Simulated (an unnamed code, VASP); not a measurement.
# AlGa3N4: VASP beside the unnamed code

File POSCAR:

```
AlGa3N4
1.0
    5.1389202027      0.0000000000      0.0000158981
    0.0000000000      3.1634143065      0.0000000000
   -0.0036943801      0.0000000000      5.0662199851
Al Ga N
1 3 4
Direct
    0.0005828856      0.5000000000      0.6672982355
    0.4991712867      0.5000000000      0.3350606990
    0.4992511921      0.0000000000      0.8314570702
    0.9998609978      0.0000000000      0.1661913850
    0.1194130437      0.5000000000      0.3406010341
    0.1173310430      0.0000000000      0.8259310374
    0.6202395493      0.0000000000      0.1661937142
    0.6317500118      0.5000000000      0.6672678245
```

File INCAR.step1:

```
SYSTEM = AlGa3N4
PREC = Accurate ; ENCUT = 520
ISMEAR = 0 ; SIGMA = 0.05
LREAL = .FALSE. ; LASPH = .TRUE.
NELM = 80 ; NBANDS = 41
GGA = PE ; ALGO = Normal
EDIFF = 1E-4 ; LWAVE = .TRUE.
LCHARG = .FALSE.
```

File INCAR.step2:

```
SYSTEM = AlGa3N4
PREC = Accurate ; ENCUT = 520
EDIFF = 1E-7 ; ISMEAR = 0
SIGMA = 0.05 ; LREAL = .FALSE.
LASPH = .TRUE. ; NELM = 80
ALGO = Normal ; ISIF = 2
LWAVE = .FALSE. ; LCHARG = .FALSE.
METAGGA = R2SCAN ; LMIXTAU = .TRUE.
NBANDS = 41 ; ISTART = 1
```

The input KPOINTS:

```
regular mesh
0
G
  6 8 4
  0 0 0
```

Input for the unnamed code:

```yaml
crystal:
  lattice:
    - [5.1389202027, 0.0, 1.58981e-05]
    - [0.0, 3.1634143065, 0.0]
    - [-0.0036943801, 0.0, 5.0662199851]
  atoms:
    - { symbol: Al, position: [0.0005828856, 0.5, 0.6672982355] }
    - { symbol: Ga, position: [0.4991712867, 0.5, 0.335060699] }
    - { symbol: Ga, position: [0.4992511921, 0.0, 0.8314570702] }
    - { symbol: Ga, position: [0.9998609978, 0.0, 0.166191385] }
    - { symbol: "N", position: [0.1194130437, 0.5, 0.3406010341] }
    - { symbol: "N", position: [0.117331043, 0.0, 0.8259310374] }
    - { symbol: "N", position: [0.6202395493, 0.0, 0.1661937142] }
    - { symbol: "N", position: [0.6317500118, 0.5, 0.6672678245] }
basis:
  ecutwfc: 500
kpoints:
  mp_grid: { grid: [6, 8, 4] }
hamiltonian:
  xc: r2scan
scf:
  occupations: { method: gaussian, width: 0.05 }
output:
  forces: true
  stress: true
  eigenvalues: true
```

Change from the starting cell: strain -0.0750 x Voigt [0, 0, 1, 0, 0, 0], atoms carried along.

Alike in both runs: task single point; functional r2SCAN; k mesh 6 × 8 × 4; occupations gaussian, width 0.05 eV; no spin polarisation.

|  | VASP | unnamed code |
| --- | --- | --- |
| version | VASP 6.6.1 | unnamed code |
| potentials or method | VASP PAW PBE potentials, release 64 (Al, Ga_d, N) | scalar-relativistic, plane waves, PAW |
| plane-wave cutoff (eV) | 520 | 500 |
| valence electrons in the cell | 62 | 62 |

VASP gave:

| Quantity | Value |
| --- | --- |
| gap on the k mesh at the Fermi level (eV) | 3.10 |
| least direct gap on the mesh (eV) | 3.10 |
| pressure (GPa) | 20.9 |
| traceless stress, the component that is largest in VASP (GPa) | 23.51 |
| rms of the force components (eV/Å) | 0.836 |

Q: What did the unnamed code give for the same quantities?

A: gap on the k mesh at the Fermi level (eV): 3.10; least direct gap on the mesh (eV): 3.10; pressure (GPa): 19.9; traceless stress, the component that is largest in VASP (GPa): 23.27; rms of the force components (eV/Å): 0.816.

VASP's potentials were made for PBE, not for r2SCAN. Atom by atom the forces differ by 0.036 eV/Å (rms over components).

How long it took:

- unnamed code: 20 s of wall time on 2 threads of a virtual AMD Turin (Zen 5), started by `dft run input.yaml --threads 2 --pin off --max-ram 5120MiB --backend cpu --events-out ev --progress --plain --runs-dir out`.

Each time is that of a single run on a shared host, so it is rough. A run may also have computed things that aren't shown. The unnamed code was a development build. These times show the scale of the cost.
